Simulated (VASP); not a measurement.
Wanted: the native input for a VASP 6.6.1 run.

```yaml
Task: single point
Functional: PBE
Potentials_or_basis: VASP PAW PBE potentials, release 64 (Si, C)
Cutoff: 600 eV
k_mesh: 8 × 8 × 8
Occupations: gaussian, width 0.01 eV
Spin: no spin polarisation
Dipole_correction: no
Further_INCAR_settings: ALGO = Normal; EDIFF = 1e-06; NBANDS = 11
```

The structure of SiC lies in POSCAR:

```
SiC
1.0
    0.0000000000      2.1923164642      2.1923164642
    2.1790000000      0.0000000000      2.1923164642
    2.1790000000      2.1923164642      0.0000000000
Si C
1 1
Direct
    0.0000000000      0.0000000000      0.0000000000
    0.7500000000      0.7500000000      0.7500000000
```

These files were run (other wordings do the same):

INCAR

```
  PREC = Accurate
  ENCUT = 600
  EDIFF = 1E-6
  ISMEAR = 0
  SIGMA = 0.01
  LREAL = F
  LASPH = T
  NELM = 120
  ALGO = Normal
  ISIF = 2
  LWAVE = F
  LCHARG = F
  GGA = PE
  NBANDS = 11
  GGA_COMPAT = F
```

KPOINTS

```
regular mesh
0
Gamma
  8 8 8
```

Potentials or basis: VASP PAW PBE potentials, release 64 (Si, C).

Command:

```console
$ cat potpaw_PBE.64/Si/POTCAR potpaw_PBE.64/C/POTCAR > POTCAR
$ mpirun -np 1 vasp_std > vasp.out
```

It gave:

```yaml
Pressure: 0.4 GPa
Band_gap_on_the_k_mesh: 1.30 eV (least direct gap 4.52 eV)
```

Wall time 19 s on 1 thread of AMD EPYC 7R43 64-Core Processor (Zen 3), with other jobs on the host, peak memory 0.12 GiB.
